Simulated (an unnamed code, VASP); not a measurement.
HPbNO4 in VASP and in the unnamed code

INCAR

```
SYSTEM = HPbNO4
  ALGO = Normal
  EDIFF = 1E-7
  ENCUT = 520
  GGA = PE
  ISIF = 2
  ISMEAR = -1
  LASPH = .True.
  LCHARG = .True.
  LELF = .True.
  LREAL = .False.
  LVHAR = .True.
  LWAVE = .False.
  NBANDS = 31
  NELM = 100
  PREC = Accurate
  SIGMA = 0.05
```

The input KPOINTS:

```
k-points
0
Gamma
  7 7 5
  0 0 0
```

POSCAR

```
HPbNO4
1.0
    4.2040700000      0.0000000000      0.0000000000
    2.0217200000      3.8395200000      0.0000000000
    2.0468600000      1.2790000000      6.2813200000
H Pb N O
1 1 1 4
Direct
    0.8807120000      0.6704580000      0.6325620000
    0.1433690000      0.9172070000      0.8870290000
    0.2650100000      0.2942250000      0.3020200000
    0.8391700000      0.6434940000      0.7809810000
    0.3814060000      0.2097700000      0.1125790000
    0.3091840000      0.0468190000      0.4581250000
    0.0672140000      0.6027110000      0.3205840000
```

The input input.yaml:

```yaml
crystal:
  lattice:
    - [4.20407, 0.0, 0.0]
    - [2.02172, 3.83952, 0.0]
    - [2.04686, 1.279, 6.28132]
  atoms:
    - { symbol: H, position: [0.880712, 0.670458, 0.632562] }
    - { symbol: Pb, position: [0.143369, 0.917207, 0.887029] }
    - { symbol: "N", position: [0.26501, 0.294225, 0.30202] }
    - { symbol: O, position: [0.83917, 0.643494, 0.780981] }
    - { symbol: O, position: [0.381406, 0.20977, 0.112579] }
    - { symbol: O, position: [0.309184, 0.046819, 0.458125] }
    - { symbol: O, position: [0.067214, 0.602711, 0.320584] }
hamiltonian:
  xc: pbe
  pseudopotentials: { kind: paw }
kpoints:
  mp_grid: { grid: [7, 7, 5] }
scf:
  occupations: { method: fermi_dirac, width: 0.05 }
output:
  forces: true
  stress: true
  eigenvalues: true
  write_density: true
  write_potential: true
  elf: true
  volumetric_format: npy
```

Change from the starting cell: atoms moved at random, drawn with an rms of 0.05 Å.

Alike in both runs: task single point; functional PBE; k mesh 7 × 7 × 5; occupations fermi-dirac, width 0.05 eV; no spin polarisation.

|  | VASP | unnamed code |
| --- | --- | --- |
| version | VASP 6.6.1 | unnamed code |
| potentials or method | VASP PAW PBE potentials, release 64 (H, Pb_d, N, O) | unnamed-code PAW |
| plane-wave cutoff (eV) | 520 | 420 |
| valence electrons in the cell | 44 | 44 |

```tsv
	VASP	unnamed code	unnamed code less VASP
gap on the k mesh at the Fermi level (eV)	2.78	2.80	+0.026
least direct gap on the mesh (eV)	2.80	2.82	+0.026
pressure (GPa)	2.8	2.1	-0.72
traceless stress, the component that is largest in VASP (GPa)	-3.44	-2.50	+0.942
rms of the force components (eV/Å)	1.149	1.029	-0.1201
```

Atom by atom the forces differ by 0.196 eV/Å (rms over components).

Neither program's run includes spin-orbit coupling. Noted on VASP's run: the standard files for N, O and F lose accuracy on very short bonds. Noted on the unnamed code's run: odd divisions of the mesh miss points on the zone boundary, where band edges often lie, so the gap on the mesh can be too wide.

Time and hardware:

|  | VASP | unnamed code |
| --- | --- | --- |
| wall time | not given | 6.3 s |
| run on | 1 core | 8 threads |
| processor | Intel Xeon 6975P-C (Granite Rapids) | Arm Neoverse V2 |
| launch command | `mpirun -np 1 vasp_std > vasp.out` | `dft run input.yaml --threads 8 --pin off --max-ram 20480MiB --backend cpu --events-out ev --progress --plain --runs-dir out` |

Each time is that of a single run on a host shared with other jobs, which can slow it. A time includes anything else that the run computed. The unnamed code was a development build. These times show the scale of the cost.
